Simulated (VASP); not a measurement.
Write the native input for VASP 6.6.1 that does the following.

```yaml
Task: single point
Functional: LDA
Potentials_or_basis: VASP PAW LDA potentials, release 64 (Mg, O)
Cutoff: 600 eV
k_mesh: 10 × 10 × 10
Occupations: gaussian, width 0.01 eV
Spin: no spin polarisation
Dipole_correction: no
Further_INCAR_settings: ALGO = Normal; EDIFF = 1e-06; NBANDS = 11
```

The structure of MgO lies in POSCAR:

```
MgO
1.0
    0.0000000000      2.0795922133      2.0795922133
    2.0795922133      0.0000000000      2.0795922133
    2.0795922133      2.0795922133      0.0000000000
Mg O
1 1
Direct
    0.0024043175      0.0024043175      0.0024043175
    0.5000000000      0.5000000000      0.5000000000
```

This cell differs from its parent crystal: atom 1 moved by [0.01, 0.01, 0.01] A.

One way to write it, as run:

INCAR

```
  ALGO = Normal
  EDIFF = 1E-6
  ENCUT = 600
  GGA_COMPAT = False
  ISIF = 2
  ISMEAR = 0
  LASPH = True
  LCHARG = False
  LREAL = False
  LWAVE = False
  NBANDS = 11
  NELM = 120
  PREC = Accurate
  SIGMA = 0.01
```

KPOINTS

```
k-points
0
Gamma
  10 10 10
```

Potentials or basis: VASP PAW LDA potentials, release 64 (Mg, O).

Launch:

```bash
$ cat potpaw_LDA.64/Mg/POTCAR potpaw_LDA.64/O/POTCAR > POTCAR
$ mpirun -np 1 vasp_std > vasp.out
```

It gave:

```
Pressure               : -1.9 GPa
Largest force          : 0.106 eV/Å
Band gap on the k mesh : 5.04 eV
```

Caveat: the cell differs from its parent crystal (atom 1 moved by [0.01, 0.01, 0.01] A).

Run time: 18 s on 1 thread of Intel Xeon 8481C (shared host), peak memory 0.15 GiB.
